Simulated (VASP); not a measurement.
# GaN (Cm) in VASP: further runs

Runs on GaN. Level: LDA. Tasks: single point.

Program: VASP 6.6.1. These are calculated values, not measurements. Logs are shortened: lines on timing, memory, paths and dates and some standing lists are left out, and cuts for length are marked.

**1. The cell of the first run**

The structure is monoclinic, space group Cm (No. 8). Conventional cell: a = 5.508 Å, b = 3.180 Å, c = 10.342 Å, α = 90.00°, β = 92.54°, γ = 90.00°. Ga (site symmetry m) has 4 N at 1.95 to 1.99 Å within 2.6 Å. Within 2.6 Å of Ga (site symmetry m) lie 4 N at 1.94 to 1.95 Å. Ga (site symmetry m) has 4 N at 1.94 to 1.95 Å within 2.6 Å. Within 2.6 Å of Ga (site symmetry m) lie 4 N at 1.94 to 1.95 Å. Within 2.6 Å of N (site symmetry m) lie 4 Ga at 1.95 to 1.99 Å. Within 2.6 Å of N (site symmetry m) lie 4 Ga at 1.94 to 1.95 Å. N (site symmetry m) has 4 Ga at 1.94 to 1.95 Å within 2.6 Å. Within 2.6 Å of N (site symmetry m) lie 4 Ga at 1.94 to 1.95 Å.

**2. Single point, LDA**

Input file INCAR:

```
ALGO     = Normal         # electronic algorithm
EDIFF    = 1E-7           # SCF threshold, eV
ENCUT    = 520            # plane-wave cutoff, eV
GGA      = CA             # functional
ISIF     = 2              # what is computed and relaxed
ISMEAR   = 0              # smearing method
LASPH    = True           # aspherical terms in the spheres
LCHARG   = True           # write CHGCAR
LELF     = True           # ELF
LREAL    = False          # projectors in reciprocal space
LVHAR    = True         
LWAVE    = False          # write WAVECAR
NBANDS   = 46             # bands
NELM     = 60             # most SCF steps
PREC     = Accurate       # precision mode
SIGMA    = 0.05           # smearing width, eV
```

Input file KPOINTS:

```
k-points
0
Gamma
  10 10 3
```

Input file POSCAR:

```
GaN
1.0
   -3.1799996605      0.0000000000      0.0000000000
   -1.5899998302     -2.7539604900      0.0000000000
   -0.3973409576     -0.2294049088     10.3320000000
Ga N
4 4
Direct
    0.2578427083      0.2578427083      0.9062500000
    0.2994927083      0.2994927083      0.4062500000
    0.6536510417      0.6536510417      0.1562500000
    0.6120010417      0.6120010417      0.6562500000
    0.3255239583      0.3255239583      0.0937500000
    0.2838739583      0.2838739583      0.5937500000
    0.6380322917      0.6380322917      0.3437500000
    0.5963822917      0.5963822917      0.8437500000
```

Potentials or basis: VASP PAW LDA potentials, release 64 (Ga_d, N).

Command:

```
$ cat potpaw_LDA.64/Ga_d/POTCAR potpaw_LDA.64/N/POTCAR > POTCAR
$ mpirun -np 1 vasp_std > vasp.out
```

OUTCAR:

```text
EDIFF = 1E-7
   ENCUT = 520
   GGA = CA
   ISIF = 2
   ISMEAR = 0
   LASPH = True
   LREAL = False
   NELM = 60
   PREC = Accurate

 ion  position               nearest neighbor table
   1  0.258  0.258  0.906-   8 1.95   8 1.95   8 1.95   5 1.99
   2  0.299  0.299  0.406-   6 1.94   7 1.95   7 1.95   7 1.95
   3  0.654  0.654  0.156-   7 1.94   5 1.95   5 1.95   5 1.95
   4  0.612  0.612  0.656-   8 1.94   6 1.95   6 1.95   6 1.95
   5  0.326  0.326  0.094-   3 1.95   3 1.95   3 1.95   1 1.99
   6  0.284  0.284  0.594-   2 1.94   4 1.95   4 1.95   4 1.95
   7  0.638  0.638  0.344-   3 1.94   2 1.95   2 1.95   2 1.95
   8  0.596  0.596  0.844-   4 1.94   1 1.95   1 1.95   1 1.95

  LATTYP: Found a base centered monoclinic cell.
 ALAT       =     5.5079209800
 B/A-ratio  =     0.5773502692
 C/A-ratio  =     1.8776925324
 COS(beta)  =    -0.0443629607

  Lattice vectors:

 A1 = (   3.1799996605,   0.0000000000,   0.0000000000)
 A2 = (   1.5899998302,   2.7539604900,   0.0000000000)
 A3 = (  -0.3973409576,  -0.2294049088,  10.3320000000)

Analysis of symmetry for initial positions (statically):
=====================================================================
 Subroutine PRICEL returns:
 Original cell was already a primitive cell.

 Routine SETGRP: Setting up the symmetry group for a
 base centered monoclinic supercell.

 Subroutine GETGRP returns: Found  2 space group operations
 (whereof  2 operations were pure point group operations)
 out of a pool of  4 trial point group operations.

The static configuration has the point symmetry C_1h.

Analysis of symmetry for dynamics (positions and initial velocities):
=====================================================================
 Subroutine PRICEL returns:
 Original cell was already a primitive cell.

 Routine SETGRP: Setting up the symmetry group for a
 base centered monoclinic supercell.

 Subroutine GETGRP returns: Found  2 space group operations
 (whereof  2 operations were pure point group operations)
 out of a pool of  4 trial point group operations.

The dynamic configuration has the point symmetry C_1h.

 Subroutine INISYM returns: Found  2 space group operations
 (whereof  2 operations are pure point group operations),
 and found     1 'primitive' translations

----------------------------------------------------------------------------------------

                                     Primitive cell

  volume of cell :      90.4835

  direct lattice vectors                    reciprocal lattice vectors
    -3.179999661  0.000000000  0.000000000    -0.314465442  0.181556708 -0.008062331
    -1.589999830 -2.753960490  0.000000000     0.000000000 -0.363113416 -0.008062331
    -0.397340958 -0.229404909 10.332000000     0.000000000  0.000000000  0.096786682

  length of vectors
     3.179999661  3.179999660 10.342182093     0.363202910  0.363202910  0.096786682

  position of ions in fractional coordinates (direct lattice)
     0.257842708  0.257842708  0.906250000
     0.299492708  0.299492708  0.406250000
     0.653651042  0.653651042  0.156250000
     0.612001042  0.612001042  0.656250000
     0.325523958  0.325523958  0.093750000
     0.283873958  0.283873958  0.593750000
     0.638032292  0.638032292  0.343750000
     0.596382292  0.596382292  0.843750000

  ion indices of the primitive-cell ions
   primitive index   ion index
                 1           1
                 2           2
                 3           3
                 4           4
                 5           5
                 6           6
                 7           7
                 8           8

----------------------------------------------------------------------------------------

 KPOINTS: k-points

Automatic generation of k-mesh.
 Grid dimensions read from file:
 generate k-points for:   10   10    3

 Generating k-lattice:

  Cartesian coordinates                     Fractional coordinates (reciprocal lattice)
    -0.031446544  0.018155671 -0.000806233     0.100000000 -0.000000000  0.000000000
     0.000000000 -0.036311342 -0.000806233     0.000000000  0.100000000  0.000000000
     0.000000000  0.000000000  0.032262227     0.000000000  0.000000000  0.333333333

  Length of vectors
     0.036320291  0.036320291  0.032262227

  Shift w.r.t. Gamma in fractional coordinates (k-lattice)
     0.000000000  0.000000000  0.000000000

 Subroutine IBZKPT returns following result:
 ===========================================

 Found     86 irreducible k-points:

 Following reciprocal coordinates:
            Coordinates               Weight
  0.000000  0.000000  0.000000      1.000000
  0.100000 -0.000000 -0.000000      4.000000
  0.200000 -0.000000 -0.000000      4.000000
  0.300000 -0.000000 -0.000000      4.000000
  0.400000 -0.000000 -0.000000      4.000000
  0.500000 -0.000000 -0.000000      2.000000
[... 16 lines left out ...]
  0.300000  0.300000 -0.000000      2.000000
  0.400000  0.300000 -0.000000      4.000000
 [... further k-points ...]
   k-points           NKPTS =     86   k-points in BZ     NKDIM =     86   number of bands    NBANDS=     46
   number of dos      NEDOS =    301   number of ions     NIONS =      8
   total plane-waves  NPLWV =  46080
   dimension x,y,z NGX =    24 NGY =   24 NGZ =   80
   dimension x,y,z NGXF=    48 NGYF=   48 NGZF=  160
   ions per type =               4   4
   NGX,Y,Z   is equivalent  to a cutoff of  12.55, 12.55, 12.86 a.u.
   NGXF,Y,Z  is equivalent  to a cutoff of  25.09, 25.09, 25.72 a.u.
 SYSTEM =  unknown system
   PREC   = accura    normal or accurate (medium, high low for compatibility)
   ISTART =      0    job   : 0-new  1-cont  2-samecut
   ICHARG =      2    charge: 1-file 2-atom 10-const
   ISPIN  =      1    spin polarized calculation?
   LNONCOLLINEAR =      F non collinear calculations
   LSORBIT =      F    spin-orbit coupling
   LASPH  =      T    aspherical Exc in radial PAW
   ENCUT  =  520.0 eV  38.22 Ry    6.18 a.u.   5.91  5.91 19.23*2*pi/ulx,y,z
   NELM   =     60;   NELMIN=  2; NELMDL= -5     # of ELM steps
   EDIFF  = 0.1E-06   stopping-criterion for ELM
   LREAL  =      F    real-space projection
   EDIFFG = 0.1E-05   stopping-criterion for IOM
   NSW    =      0    number of steps for IOM
   IBRION =     -1    ionic relax: 0-MD 1-quasi-New 2-CG
   NFREE  =      0    steps in history (QN), initial steepest desc. (CG)
   ISIF   =      2    stress and relaxation
   ISYM   =      2    0-nonsym 1-usesym 2-fastsym
   POTIM  = 0.5000    time-step for ionic-motion
   TEBEG  =    0.0;   TEEND  =   0.0 temperature during run
   PSTRESS=    0.0 pullay stress
   NELECT =      72.0000    total number of electrons
   NUPDOWN=      -1.0000    fix difference up-down
   EMIN   =  10.00;   EMAX   =-10.00  energy-range for DOS
   EFERMI =   0.00;   METHOD = LEGACY
   ISMEAR =     0;   SIGMA  =   0.05  broadening in eV -4-tet -1-fermi 0-gaus
   EFERMI_NEDOS =   21; number of points for ismear=-14 and -15
   IALGO  =     38    algorithm
   IMIX   =      4    mixing-type and parameters
     AMIX     =   0.40;   BMIX     =  1.00
     AMIX_MAG =   1.60;   BMIX_MAG =  1.00
  volume/ion in A,a.u.               =      11.31        76.33
  Fermi-wavevector in a.u.,A,eV,Ry     =   1.517036  2.866783 31.312431  2.301399
  Thomas-Fermi vector in A             =   2.626346
   LORBIT       =      0    0 simple, 1 ext, 2 COOP (PROOUT), +10 PAW based schemes
   GGA     = CA    functional components
   LHFCALC =     F    Hartree Fock is set to
   AEXX    =    0.0000 exact exchange contribution
   IVDW    =     0    specifies the selected vdW correction
   LEPSILON=     F    determine dielectric tensor
   LRPA    =     F    only Hartree local field effects (RPA)
 non-spin polarized calculation
 Gauss-broadening in eV      SIGMA  =   0.05
  energy-cutoff  :      520.00
  volume of cell :       90.48
 maximum number of plane-waves:      2456
   NGX = 11   NGY = 11   NGZ = 39

 number of electron      71.9999996 magnetization

 Free energy of the ion-electron system (eV)
  ---------------------------------------------------
  ext. energy  EPLUGINS =         0.00000000
  ---------------------------------------------------
  free energy    TOTEN  =       -55.60031408 eV

  energy without entropy =      -55.60031408  energy(sigma->0) =      -55.60031408

 E-fermi :   5.5636     XC(G=0): -12.1809

 val. band max:        5.3313626625   @ k =   0.0000   0.0000   0.0000
 cond. band min:       7.1054135036   @ k =   0.0000   0.0000   0.0000
 fundamental gap:      1.7740508411
 Fermi energy:         5.5636133713

 k-point     1 :       0.0000    0.0000    0.0000
  band No.  band energies     occupation
      1     -10.7494      2.00000
      2     -10.1941      2.00000
      3     -10.1331      2.00000
      4      -9.8182      2.00000
      5      -8.4506      2.00000
      6      -8.4247      2.00000
[... 38 lines left out ...]
     45      15.0346      0.00000
     46      15.1449      0.00000

 k-point     2 :       0.1000   -0.0000   -0.0000
  band No.  band energies     occupation
      1     -10.6491      2.00000
      2     -10.1336      2.00000
      3     -10.0712      2.00000
      4      -9.7945      2.00000
      5      -8.4360      2.00000
      6      -8.4137      2.00000
[... 38 lines left out ...]
     45      14.8798      0.00000
     46      15.2872      0.00000

 k-point     3 :       0.2000   -0.0000   -0.0000
  band No.  band energies     occupation
      1     -10.3921      2.00000
      2      -9.9916      2.00000
      3      -9.9284      2.00000
      4      -9.7413      2.00000
      5      -8.4002      2.00000
      6      -8.3816      2.00000
[... 38 lines left out ...]
     45      14.7588      0.00000
     46      15.2315      0.00000

 k-point     4 :       0.3000   -0.0000   -0.0000
  band No.  band energies     occupation
      1     -10.1069      2.00000
      2      -9.8553      2.00000
      3      -9.7964      2.00000
      4      -9.6902      2.00000
      5      -8.3815      2.00000
      6      -8.3536      2.00000
[... 920 lines left out ...]
     45      14.0251      0.00000
     46      14.4955      0.00000

 k-point    23 :       0.3000    0.3000   -0.0000
  band No.  band energies     occupation
      1     -10.1069      2.00000
      2      -9.8610      2.00000
      3      -9.7952      2.00000
      4      -9.6933      2.00000
      5      -8.3654      2.00000
      6      -8.3411      2.00000
[... 38 lines left out ...]
     45      14.1009      0.00000
     46      15.1295      0.00000

 k-point    24 :       0.4000    0.3000   -0.0000
  band No.  band energies     occupation
      1      -9.9754      2.00000
      2      -9.8032      2.00000
      3      -9.7437      2.00000
      4      -9.6660      2.00000
      5      -8.3644      2.00000
      6      -8.3392      2.00000
[... 38 lines left out ...]
     45      14.1535      0.00000
     46      14.7343      0.00000

 [... further k-points ...]
[... 5 lines left out ...]
  --------------------------------------------------------------------------------------
  -------------------------------------------------------------------------------------
  Total       -2.6168434     -2.6277598     -1.2989193      0.0094538      1.1329597      1.9623439
  in kB      -46.3360649    -46.5293592    -22.9997741      0.1673978     20.0611525     34.7469363
  external PRESSURE =     -38.6217327 kB  Pullay stress =       0.0000000 kB

 VOLUME and BASIS-vectors are now :
 -----------------------------------------------------------------------------
  energy-cutoff  :      520.00
  volume of cell :       90.48
      direct lattice vectors                 reciprocal lattice vectors
    -3.179999661  0.000000000  0.000000000    -0.314465442  0.181556708 -0.008062331
    -1.589999830 -2.753960490  0.000000000     0.000000000 -0.363113416 -0.008062331
    -0.397340958 -0.229404909 10.332000000     0.000000000  0.000000000  0.096786682

 POSITION                                       TOTAL-FORCE (eV/Angst)
 -----------------------------------------------------------------------------------
     -1.59000     -0.91799      9.36338        -0.508826     -0.293771      0.167520
     -1.59000     -0.91799      4.19738         0.008397      0.004848     -0.173713
     -3.18000     -1.83597      1.61438         0.030963      0.017876     -0.062738
     -3.18000     -1.83597      6.78038        -0.048836     -0.028195     -0.187375
     -1.59000     -0.91799      0.96863         0.690572      0.398702     -0.176292
     -1.59000     -0.91799      6.13463        -0.006502     -0.003754      0.164157
     -3.18000     -1.83597      3.55163         0.042639      0.024617      0.181241
     -3.18000     -1.83597      8.71762        -0.208406     -0.120323      0.087198
 -----------------------------------------------------------------------------------
    total drift:                                0.000330      0.000190      0.001310

  FREE ENERGIE OF THE ION-ELECTRON SYSTEM (eV)
  ---------------------------------------------------
  free  energy   TOTEN  =       -55.6003140841 eV

  energy  without entropy=      -55.6003140841  energy(sigma->0) =      -55.60031408
```

It took 8.2 min on 1 thread of Intel Xeon Platinum 8259CL at 2.50GHz (Skylake/Cascade Lake), shared host; peak memory 0.35 GiB.

Results:

* Free energy: -55.6003 eV
* Pressure: -3.9 GPa
* Largest force: 0.817 eV/Å
* Band gap on the k mesh: 1.77 eV, direct

Forces in eV/Å, atoms in the order of the input:
```
Ga  -0.509 -0.294  0.168
Ga   0.008  0.005 -0.174
Ga   0.031  0.018 -0.063
Ga  -0.049 -0.028 -0.187
N    0.691  0.399 -0.176
N   -0.007 -0.004  0.164
N    0.043  0.025  0.181
N   -0.208 -0.120  0.087
```

Stress tensor (GPa, compression positive):
```
-4.63  0.02  3.47
 0.02 -4.65  2.01
 3.47  2.01 -2.30
```

Levels at points of the mesh, in eV from the valence-band top:
```csv
k point,band 33,band 34,band 35,band 36,band 37,band 38,band 39,band 40
"(0.00, 0.00, 0.00)",-0.64,-0.27,-0.18,0.00,1.77,4.00,4.09,4.10
"(0.50, 0.00, 0.00)",-2.19,-2.06,-1.85,-1.14,4.07,4.21,4.87,5.25
"(0.50, 0.50, 0.00)",-2.14,-2.11,-1.65,-1.15,3.79,4.08,4.70,5.42
```

LDA gaps usually lie below the measured ones, often by a third to a half.

**3. Single point, LDA**

Input file INCAR:

```
PREC = Accurate ; ENCUT = 520
EDIFF = 1E-6 ; ISMEAR = 0
SIGMA = 0.05 ; LREAL = False
LASPH = True ; NELM = 60
ALGO = Normal ; ISIF = 2
LWAVE = False ; LCHARG = False
NBANDS = 46
```

Input file KPOINTS:

```
Automatic mesh
0
Gamma
  10 10 3
```

Input file POSCAR:

```
GaN
1.0
   -3.1799996605      0.0000000000      0.0000000000
   -1.5899998302     -2.7539604900      0.0000000000
   -0.7951589151     -0.4590852137     10.3320000000
Ga N
4 4
Direct
    0.1822614583      0.1822614583      0.9062500000
    0.2656114583      0.2656114583      0.4062500000
    0.6406197917      0.6406197917      0.1562500000
    0.5572697917      0.5572697917      0.6562500000
    0.3177052083      0.3177052083      0.0937500000
    0.2343552083      0.2343552083      0.5937500000
    0.6093635417      0.6093635417      0.3437500000
    0.5260135417      0.5260135417      0.8437500000
```

Potentials or basis: VASP PAW LDA potentials, release 64 (Ga_d, N).

Command:

```
$ cat potpaw_LDA.64/Ga_d/POTCAR potpaw_LDA.64/N/POTCAR > POTCAR
$ mpirun -np 1 vasp_std > vasp.out
```

It took 13 min on 1 thread of AMD EPYC, shared host; peak memory 0.32 GiB.

Results (log left out):

| Item | Value |
| --- | --- |
| Free energy | -55.0010 eV |
| Pressure | -4.3 GPa |
| Largest force | 1.645 eV/Å |
| Band gap on the k mesh | 1.40 eV, direct |

Forces in eV/Å, atoms in the order of the input:
```
Ga  -0.860 -0.496  0.437
Ga   0.012  0.007 -0.286
Ga  -0.090 -0.052  0.064
Ga  -0.090 -0.052 -0.342
N    1.395  0.805 -0.335
N   -0.015 -0.009  0.249
N    0.079  0.046  0.314
N   -0.432 -0.249 -0.102
```

Stress tensor (GPa, compression positive):
```
-6.43 -0.73  6.23
-0.73 -5.59  3.60
 6.23  3.60 -0.96
```

Levels at points of the mesh, in eV from the valence-band top:
```tsv
k point	band 32	band 33	band 34	band 35	band 36	band 37	band 38	band 39	band 40	band 41
(0.00, 0.00, 0.00)	-0.72	-0.69	-0.44	-0.32	0.00	1.40	3.61	3.92	4.03	7.51
(0.50, 0.00, 0.00)	-2.49	-2.46	-2.05	-1.72	-1.21	3.43	3.97	4.72	4.92	5.01
(0.50, 0.50, 0.00)	-2.35	-2.26	-2.21	-1.29	-1.16	2.95	3.75	4.53	5.29	6.12
```

Caveat: forces of over 1 eV/Å act on the atoms, so gaps and moduli don't describe the material at rest. Expect the measured gap to be larger: semilocal functionals such as LDA lack the derivative discontinuity.
